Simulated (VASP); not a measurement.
# Ti (P2_1/m) in VASP: single point with LDA

Aim: the single point of Ti with LDA.

Program: VASP 6.6.1. These are calculated values, not measurements. Logs are shortened: lines on timing, memory, paths and dates and some standing lists are left out, and cuts for length are marked.

## Step 1: The cell of the first run

It takes space group P2_1/m (No. 11, monoclinic). The conventional cell has a = 2.829 Å, b = 2.829 Å, c = 12.412 Å, α = 90.00°, β = 92.18°, γ = 90.00°. Ti (site symmetry m) has 12 Ti at 2.83 to 3.36 Å within 3.7 Å. Ti (site symmetry m) has 12 Ti at 2.83 Å within 3.7 Å. Ti (site symmetry m) has 12 Ti at 2.83 Å within 3.7 Å.

## Step 2: Single point, LDA (the part above a cut slid along it)

The input, INCAR:

```
SYSTEM = Ti
  PREC = Accurate
  ENCUT = 500
  EDIFF = 1E-6
  ISMEAR = 0
  SIGMA = 0.15
  LREAL = .FALSE.
  LASPH = .TRUE.
  NELM = 120
  ALGO = Normal
  ISIF = 2
  LWAVE = .FALSE.
  LCHARG = .TRUE.
  GGA = CA
  LELF = .TRUE.
  LVHAR = .TRUE.
  NBANDS = 45
  GGA_COMPAT = .FALSE.
```

The input, KPOINTS:

```
regular mesh
0
G
  15 15 4
  0 0 0
```

The input, POSCAR:

```
Ti
1.0
   -2.0005327140     -2.0005327140      0.0000000000
    2.0005327140     -2.0005327140      0.0000000000
   -0.3334221190     -0.3334221190     12.4031962838
Ti
6
Direct
   -0.1478480442      0.0000000000      0.8870882651
    0.4865617125      0.5000000000      0.0806297249
   -0.0403202388      0.0000000000      0.2419214329
    0.4327978098      0.5000000000      0.4032131410
   -0.0940841415      0.0000000000      0.5645048490
    0.3790339072      0.5000000000      0.7257965571
```

Potentials or basis: VASP PAW LDA potentials, release 64 (Ti_sv).

The run is started by

```bash
$ cat potpaw_LDA.64/Ti_sv/POTCAR > POTCAR
$ mpirun -np 1 vasp_std > vasp.out
```

OUTCAR:

```text
SYSTEM = Ti
   PREC = Accurate
   ENCUT = 500
   EDIFF = 1E-6
   ISMEAR = 0
   LREAL = .FALSE.
   LASPH = .TRUE.
   NELM = 120
   ISIF = 2
   GGA = CA

 ion  position               nearest neighbor table
   1  0.852  0.000  0.887-   6 2.83   6 2.83   6 2.83   6 2.83
   2  0.487  0.500  0.081-   3 2.83   3 2.83   3 2.83   3 2.83
   3  0.960  0.000  0.242-   2 2.83   2 2.83   2 2.83   2 2.83   4 2.83   4 2.83   4 2.83   4 2.83

   4  0.433  0.500  0.403-   5 2.83   5 2.83   5 2.83   5 2.83   3 2.83   3 2.83   3 2.83   3 2.83

   5  0.906  0.000  0.565-   4 2.83   4 2.83   4 2.83   4 2.83   6 2.83   6 2.83   6 2.83   6 2.83

   6  0.379  0.500  0.726-   1 2.83   1 2.83   1 2.83   1 2.83   5 2.83   5 2.83   5 2.83   5 2.83

  LATTYP: Found a simple monoclinic cell.
 ALAT       =     2.8291804961
 B/A-ratio  =     1.0000000000
 C/A-ratio  =     4.3871913092
 COS(beta)  =    -0.0379893775

  Lattice vectors:

 A1 = (  -2.0005327140,  -2.0005327140,   0.0000000000)
 A2 = (  -2.0005327140,   2.0005327140,   0.0000000000)
 A3 = (   0.3334221190,   0.3334221190, -12.4031962838)

Analysis of symmetry for initial positions (statically):
=====================================================================
 Subroutine PRICEL returns:
 Original cell was already a primitive cell.

 Routine SETGRP: Setting up the symmetry group for a
 simple monoclinic supercell.

 Subroutine GETGRP returns: Found  4 space group operations
 (whereof  2 operations were pure point group operations)
 out of a pool of  4 trial point group operations.

The static configuration has the point symmetry C_1h.
 The point group associated with its full space group is C_2h.

Analysis of symmetry for dynamics (positions and initial velocities):
=====================================================================
 Subroutine PRICEL returns:
 Original cell was already a primitive cell.

 Routine SETGRP: Setting up the symmetry group for a
 simple monoclinic supercell.

 Subroutine GETGRP returns: Found  4 space group operations
 (whereof  2 operations were pure point group operations)
 out of a pool of  4 trial point group operations.

The dynamic configuration has the point symmetry C_1h.
 The point group associated with its full space group is C_2h.

 Subroutine INISYM returns: Found  4 space group operations
 (whereof  2 operations are pure point group operations),
 and found     1 'primitive' translations

----------------------------------------------------------------------------------------

                                     Primitive cell

  volume of cell :      99.2784

  direct lattice vectors                    reciprocal lattice vectors
    -2.000532714 -2.000532714  0.000000000    -0.249933428 -0.249933428 -0.013437397
     2.000532714 -2.000532714  0.000000000     0.249933428 -0.249933428  0.000000000
    -0.333422119 -0.333422119 12.403196284     0.000000000  0.000000000  0.080624379

  length of vectors
     2.829180496  2.829180496 12.412156085     0.353714576  0.353459244  0.080624379

  position of ions in fractional coordinates (direct lattice)
     0.852151956  0.000000000  0.887088265
     0.486561712  0.500000000  0.080629725
     0.959679761  0.000000000  0.241921433
     0.432797810  0.500000000  0.403213141
     0.905915859  0.000000000  0.564504849
     0.379033907  0.500000000  0.725796557

  ion indices of the primitive-cell ions
   primitive index   ion index
                 1           1
                 2           2
                 3           3
                 4           4
                 5           5
                 6           6

----------------------------------------------------------------------------------------

 KPOINTS: regular mesh

Automatic generation of k-mesh.
 Grid dimensions read from file:
 generate k-points for:   15   15    4

 Generating k-lattice:

  Cartesian coordinates                     Fractional coordinates (reciprocal lattice)
    -0.016662229 -0.016662229 -0.000895826     0.066666667  0.000000000  0.000000000
     0.016662229 -0.016662229  0.000000000     0.000000000  0.066666667  0.000000000
     0.000000000  0.000000000  0.020156095     0.000000000  0.000000000  0.250000000

  Length of vectors
     0.023580972  0.023563950  0.020156095

  Shift w.r.t. Gamma in fractional coordinates (k-lattice)
     0.000000000  0.000000000  0.000000000

 Subroutine IBZKPT returns following result:
 ===========================================

 Found    248 irreducible k-points:

 Following reciprocal coordinates:
            Coordinates               Weight
  0.000000  0.000000  0.000000      1.000000
  0.066667  0.000000  0.000000      2.000000
  0.133333  0.000000 -0.000000      2.000000
  0.200000  0.000000 -0.000000      2.000000
  0.266667  0.000000 -0.000000      2.000000
  0.333333  0.000000 -0.000000      2.000000
[... 16 lines left out ...]
  0.400000  0.133333 -0.000000      4.000000
  0.466667  0.133333 -0.000000      4.000000
 [... further k-points ...]
   k-points           NKPTS =    248   k-points in BZ     NKDIM =    248   number of bands    NBANDS=     45
   number of dos      NEDOS =    301   number of ions     NIONS =      6
   total plane-waves  NPLWV =  55296
   dimension x,y,z NGX =    24 NGY =   24 NGZ =   96
   dimension x,y,z NGXF=    48 NGYF=   48 NGZF=  192
   ions per type =               6
   NGX,Y,Z   is equivalent  to a cutoff of  14.10, 14.10, 12.86 a.u.
   NGXF,Y,Z  is equivalent  to a cutoff of  28.21, 28.21, 25.72 a.u.
 SYSTEM =  Ti
   PREC   = accura    normal or accurate (medium, high low for compatibility)
   ISTART =      0    job   : 0-new  1-cont  2-samecut
   ICHARG =      2    charge: 1-file 2-atom 10-const
   ISPIN  =      1    spin polarized calculation?
   LNONCOLLINEAR =      F non collinear calculations
   LSORBIT =      F    spin-orbit coupling
   LASPH  =      T    aspherical Exc in radial PAW
   ENCUT  =  500.0 eV  36.75 Ry    6.06 a.u.   5.16  5.16 22.63*2*pi/ulx,y,z
   NELM   =    120;   NELMIN=  2; NELMDL= -5     # of ELM steps
   EDIFF  = 0.1E-05   stopping-criterion for ELM
   LREAL  =      F    real-space projection
   EDIFFG = 0.1E-04   stopping-criterion for IOM
   NSW    =      0    number of steps for IOM
   IBRION =     -1    ionic relax: 0-MD 1-quasi-New 2-CG
   NFREE  =      0    steps in history (QN), initial steepest desc. (CG)
   ISIF   =      2    stress and relaxation
   ISYM   =      2    0-nonsym 1-usesym 2-fastsym
   POTIM  = 0.5000    time-step for ionic-motion
   TEBEG  =    0.0;   TEEND  =   0.0 temperature during run
   PSTRESS=    0.0 pullay stress
   NELECT =      72.0000    total number of electrons
   NUPDOWN=      -1.0000    fix difference up-down
   EMIN   =  10.00;   EMAX   =-10.00  energy-range for DOS
   EFERMI =   0.00;   METHOD = LEGACY
   ISMEAR =     0;   SIGMA  =   0.15  broadening in eV -4-tet -1-fermi 0-gaus
   EFERMI_NEDOS =   21; number of points for ismear=-14 and -15
   IALGO  =     38    algorithm
   IMIX   =      4    mixing-type and parameters
     AMIX     =   0.40;   BMIX     =  1.00
     AMIX_MAG =   1.60;   BMIX_MAG =  1.00
  volume/ion in A,a.u.               =      16.55       111.66
  Fermi-wavevector in a.u.,A,eV,Ry     =   1.470847  2.779497 29.434700  2.163389
  Thomas-Fermi vector in A             =   2.586054
   LORBIT       =      0    0 simple, 1 ext, 2 COOP (PROOUT), +10 PAW based schemes
   GGA     = CA    functional components
   LHFCALC =     F    Hartree Fock is set to
   AEXX    =    0.0000 exact exchange contribution
   IVDW    =     0    specifies the selected vdW correction
   LEPSILON=     F    determine dielectric tensor
   LRPA    =     F    only Hartree local field effects (RPA)
 non-spin polarized calculation
 Gauss-broadening in eV      SIGMA  =   0.15
  energy-cutoff  :      500.00
  volume of cell :       99.28
 maximum number of plane-waves:      2545
 NGX is ok and might be reduce to    24

 number of electron      71.9999989 magnetization

 Free energy of the ion-electron system (eV)
  ---------------------------------------------------
  ext. energy  EPLUGINS =         0.00000000
  ---------------------------------------------------
  free energy    TOTEN  =       -50.86179481 eV

  energy without entropy =      -50.75539178  energy(sigma->0) =      -50.80859330

 E-fermi :   8.4975     XC(G=0): -12.0049

 val. band max:        8.4974752640   @ k =   0.3333   0.0667   0.2500
 cond. band min:       8.4985336105   @ k =  -0.2000   0.4000   0.2500
 fundamental gap:      0.0010583465
 Fermi energy:         8.4975306093

 k-point     1 :       0.0000    0.0000    0.0000
  band No.  band energies     occupation
      1     -47.4605      2.00000
      2     -47.4231      2.00000
      3     -47.3657      2.00000
      4     -47.3022      2.00000
      5     -47.2437      2.00000
      6     -47.1816      2.00000
[... 37 lines left out ...]
     44      10.0841      0.00000
     45      10.3914      0.00000

 k-point     2 :       0.0667    0.0000    0.0000
  band No.  band energies     occupation
      1     -47.4566      2.00000
      2     -47.4195      2.00000
      3     -47.3616      2.00000
      4     -47.3000      2.00000
      5     -47.2423      2.00000
      6     -47.1812      2.00000
[... 37 lines left out ...]
     44      10.0646      0.00000
     45      10.2801      0.00000

 k-point     3 :       0.1333    0.0000   -0.0000
  band No.  band energies     occupation
      1     -47.4456      2.00000
      2     -47.4094      2.00000
      3     -47.3498      2.00000
      4     -47.2936      2.00000
      5     -47.2385      2.00000
      6     -47.1804      2.00000
[... 997 lines left out ...]
     44       9.6904      0.00000
     45       9.9054      0.00000

 k-point    24 :       0.4667    0.1333   -0.0000
  band No.  band energies     occupation
      1     -47.3584      2.00000
      2     -47.3304      2.00000
      3     -47.2322      2.00000
      4     -47.2315      2.00000
      5     -47.2102      2.00000
      6     -47.1995      2.00000
[... 37 lines left out ...]
     44       9.6743      0.00000
     45       9.8033      0.00000

 [... further k-points ...]

------------------------ aborting loop because EDIFF is reached ----------------------------------------

  FORCE on cell =-STRESS in cart. coord.  units (eV):
  Direction    XX          YY          ZZ          XY          YZ          ZX
  --------------------------------------------------------------------------------------
  -------------------------------------------------------------------------------------
  Total       -2.1779110     -2.1779110     -1.1913239     -0.1413044      0.2838327      0.2838327
  in kB      -35.1476090    -35.1476090    -19.2258487     -2.2804008      4.5805547      4.5805545
  external PRESSURE =     -29.8403555 kB  Pullay stress =       0.0000000 kB

 VOLUME and BASIS-vectors are now :
 -----------------------------------------------------------------------------
  energy-cutoff  :      500.00
  volume of cell :       99.28
      direct lattice vectors                 reciprocal lattice vectors
    -2.000532714 -2.000532714  0.000000000    -0.249933428 -0.249933428 -0.013437397
     2.000532714 -2.000532714  0.000000000     0.249933428 -0.249933428  0.000000000
    -0.333422119 -0.333422119 12.403196284     0.000000000  0.000000000  0.080624379

 POSITION                                       TOTAL-FORCE (eV/Angst)
 -----------------------------------------------------------------------------------
     -2.00053     -2.00053     11.00273        -0.171859     -0.171859      0.173005
      0.00000     -2.00053      1.00007         0.171859      0.171859     -0.173005
     -2.00053     -2.00053      3.00060        -0.032455     -0.032455     -0.136695
      0.00000     -2.00053      5.00113         0.014136      0.014136     -0.022422
     -2.00053     -2.00053      7.00166        -0.014136     -0.014136      0.022422
     -0.00000     -2.00053      9.00220         0.032455      0.032455      0.136695
 -----------------------------------------------------------------------------------
    total drift:                                0.000005      0.000005      0.000108

  FREE ENERGIE OF THE ION-ELECTRON SYSTEM (eV)
  ---------------------------------------------------
  free  energy   TOTEN  =       -50.8617948097 eV

  energy  without entropy=      -50.7553917829  energy(sigma->0) =      -50.80859330
```

Run time: 37 min. Hardware: 1 thread of Intel Xeon 8259CL, shared host; peak memory 0.71 GiB.

Results:

```
Free energy            : -50.8618 eV
Pressure               : -3.0 GPa
Largest force          : 0.298 eV/Å
Band gap on the k mesh : zero (bands 36 and 37 overlap by 0.83 eV)
```

Forces in eV/Å, atoms in the order of the input:
```
Ti  -0.172 -0.172  0.173
Ti   0.172  0.172 -0.173
Ti  -0.032 -0.032 -0.137
Ti   0.014  0.014 -0.022
Ti  -0.014 -0.014  0.022
Ti   0.032  0.032  0.137
```

Stress tensor (GPa, compression positive):
```
-3.51 -0.23  0.46
-0.23 -3.51  0.46
 0.46  0.46 -1.92
```

Caveat: the cell differs from its parent crystal (the part above a cut slid along it).
